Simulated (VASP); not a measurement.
# SiO2 (P4_12_12) in VASP: further runs, part 2 of 2

VASP 6.6.1.

## (4) Single point, PBE

This run uses another cell than the first one, of 15.29 Å³/atom.

INCAR

```
  PREC = Accurate
  ENCUT = 600
  EDIFF = 1E-6
  ISMEAR = 0
  SIGMA = 0.02
  LREAL = F
  LASPH = T
  NELM = 120
  ALGO = Normal
  ISIF = 2
  LWAVE = F
  LCHARG = T
  GGA = PE
  LELF = T
  LVHAR = T
  NBANDS = 44
  GGA_COMPAT = F
```

KPOINTS

```
Automatic mesh
0
Gamma
  6 6 4
```

POSCAR

```
SiO2
1.0
    5.0831569245      0.0000000000      0.0000000000
    0.0000000000      5.0831569245      0.0000000000
    0.0000000000      0.0000000000      7.1004304203
Si O
4 8
Direct
    0.2939074533      0.2939074533      0.0000000000
    0.2060925467      0.7939074533      0.2500000000
    0.7060925467      0.7060925467      0.5000000000
    0.7939074533      0.2060925467      0.7500000000
    0.2411865623      0.0935396081      0.1742368172
    0.4064603919      0.7411865623      0.4242368172
    0.7588134377      0.9064603919      0.6742368172
    0.5935396081      0.2588134377      0.9242368172
    0.7411865623      0.4064603919      0.5757631828
    0.9064603919      0.7588134377      0.3257631828
    0.2588134377      0.5935396081      0.0757631828
    0.0935396081      0.2411865623      0.8257631828
```

Potentials or basis: VASP PAW PBE potentials, release 64 (Si, O).

Started as:

```console
> cat potpaw_PBE.64/Si/POTCAR potpaw_PBE.64/O/POTCAR > POTCAR
> mpirun -np 1 vasp_std > vasp.out
```

OUTCAR:

```text
PREC = Accurate
   ENCUT = 600
   EDIFF = 1E-6
   ISMEAR = 0
   LREAL = F
   LASPH = T
   NELM = 120
   ISIF = 2
   GGA = PE

 ion  position               nearest neighbor table
   1  0.294  0.294  0.000-   5 1.62  12 1.62  11 1.63   8 1.63   2 3.13   4 3.13   2 3.13   4 3.13

   2  0.206  0.794  0.250-   6 1.62  11 1.62  10 1.63   5 1.63   1 3.13   3 3.13   1 3.13   3 3.13

   3  0.706  0.706  0.500-   7 1.62  10 1.62   9 1.63   6 1.63   2 3.13   4 3.13   4 3.13   2 3.13

   4  0.794  0.206  0.750-   8 1.62   9 1.62   7 1.63  12 1.63   1 3.13   3 3.13   3 3.13   1 3.13

   5  0.241  0.094  0.174-   1 1.62   2 1.63
   6  0.406  0.741  0.424-   2 1.62   3 1.63
   7  0.759  0.906  0.674-   3 1.62   4 1.63
   8  0.594  0.259  0.924-   4 1.62   1 1.63
   9  0.741  0.406  0.576-   4 1.62   3 1.63
  10  0.906  0.759  0.326-   3 1.62   2 1.63
  11  0.259  0.594  0.076-   2 1.62   1 1.63
  12  0.094  0.241  0.826-   1 1.62   4 1.63

  LATTYP: Found a simple tetragonal cell.
 ALAT       =     5.0831569245
[... 217 lines left out ...]
      4     -17.6332      2.00000
      5     -17.6049      2.00000
      6     -17.6038      2.00000
[... 1117 lines left out ...]
     43      11.0147      0.00000
     44      11.0166      0.00000

 [... further k-points ...]

------------------------ aborting loop because EDIFF is reached ----------------------------------------

  FORCE on cell =-STRESS in cart. coord.  units (eV):
  Direction    XX          YY          ZZ          XY          YZ          ZX
  --------------------------------------------------------------------------------------
  -------------------------------------------------------------------------------------
  Total       -0.1315925     -0.1315925     -0.1753137      0.0000000      0.0000000      0.0000000
  in kB       -1.1491848     -1.1491848     -1.5309980      0.0000000      0.0000000      0.0000000
  external PRESSURE =      -1.2764558 kB  Pullay stress =       0.0000000 kB

 VOLUME and BASIS-vectors are now :
 -----------------------------------------------------------------------------
  energy-cutoff  :      600.00
  volume of cell :      183.46
      direct lattice vectors                 reciprocal lattice vectors
     5.083156924  0.000000000  0.000000000     0.196728139  0.000000000  0.000000000
     0.000000000  5.083156924  0.000000000     0.000000000  0.196728139  0.000000000
     0.000000000  0.000000000  7.100430420     0.000000000  0.000000000  0.140836533

 POSITION                                       TOTAL-FORCE (eV/Angst)
 -----------------------------------------------------------------------------------
      1.49398      1.49398      0.00000         0.015767      0.015767      0.000000
      1.04760      4.03556      1.77511        -0.015767      0.015767      0.000000
      3.58918      3.58918      3.55022        -0.015767     -0.015767      0.000000
      4.03556      1.04760      5.32532         0.015767     -0.015767      0.000000
      1.22599      0.47548      1.23716         0.000367     -0.005447     -0.006949
      2.06610      3.76757      3.01226         0.005447      0.000367     -0.006949
      3.85717      4.60768      4.78737        -0.000367      0.005447     -0.006949
      3.01705      1.31559      6.56248        -0.005447     -0.000367     -0.006949
      3.76757      2.06610      4.08817         0.000367      0.005447      0.006949
      4.60768      3.85717      2.31306         0.005447     -0.000367      0.006949
      1.31559      3.01705      0.53795        -0.000367     -0.005447      0.006949
      0.47548      1.22599      5.86327        -0.005447      0.000367      0.006949
 -----------------------------------------------------------------------------------
    total drift:                               -0.000000      0.000000      0.000000

  FREE ENERGIE OF THE ION-ELECTRON SYSTEM (eV)
  ---------------------------------------------------
  free  energy   TOTEN  =       -94.9829351636 eV

  energy  without entropy=      -94.9829351636  energy(sigma->0) =      -94.98293516
```

OSZICAR:

```text
N       E                     dE             d eps       ncg     rms          rms(c)
DAV:   1     0.446874663366E+03    0.44687E+03   -0.35085E+04  2640   0.147E+03
DAV:   2    -0.710736312335E+02   -0.51795E+03   -0.50042E+03  3372   0.323E+02
DAV:   3    -0.107349087924E+03   -0.36275E+02   -0.36098E+02  3216   0.907E+01
DAV:   4    -0.107855611385E+03   -0.50652E+00   -0.50547E+00  3296   0.118E+01
DAV:   5    -0.107864891957E+03   -0.92806E-02   -0.92741E-02  3216   0.155E+00    0.288E+01
DAV:   6    -0.949694054790E+02    0.12895E+02   -0.50339E+01  3080   0.325E+01    0.135E+01
DAV:   7    -0.949827945562E+02   -0.13389E-01   -0.14186E+00  3112   0.499E+00    0.499E+00
DAV:   8    -0.949699322989E+02    0.12862E-01   -0.67131E-02  3248   0.163E+00    0.197E+00
DAV:   9    -0.949803685186E+02   -0.10436E-01   -0.40895E-02  2952   0.122E+00    0.375E-01
DAV:  10    -0.949830425102E+02   -0.26740E-02   -0.50483E-03  2896   0.337E-01    0.129E-01
DAV:  11    -0.949829184814E+02    0.12403E-03   -0.14515E-03  3252   0.194E-01    0.202E-02
DAV:  12    -0.949829305080E+02   -0.12027E-04   -0.34964E-05  3024   0.303E-02    0.201E-02
DAV:  13    -0.949829345306E+02   -0.40226E-05   -0.10214E-05  2744   0.166E-02    0.361E-03
DAV:  14    -0.949829351636E+02   -0.63299E-06   -0.34843E-07  2220   0.367E-03
   1 F= -.94982935E+02 E0= -.94982935E+02  d E =-.525122E-20
```

It took 6.7 min on 1 thread of Oxide Virtual Turin-like, shared host; peak memory 0.38 GiB.

What came out:

```
Free energy            : -94.9829 eV
Pressure               : -0.1 GPa
Largest force          : 0.022 eV/Å
Band gap on the k mesh : 5.51 eV
```

Forces in eV/Å, atoms in the order of the input:
```
Si   0.016  0.016  0.000
Si  -0.016  0.016  0.000
Si  -0.016 -0.016  0.000
Si   0.016 -0.016  0.000
O    0.000 -0.005 -0.007
O    0.005  0.000 -0.007
O    0.000  0.005 -0.007
O   -0.005  0.000 -0.007
O    0.000  0.005  0.007
O    0.005  0.000  0.007
O    0.000 -0.005  0.007
O   -0.005  0.000  0.007
```

A k mesh can miss the band edges. A hybrid or GW would open this gap; PBE tends to underestimate it.
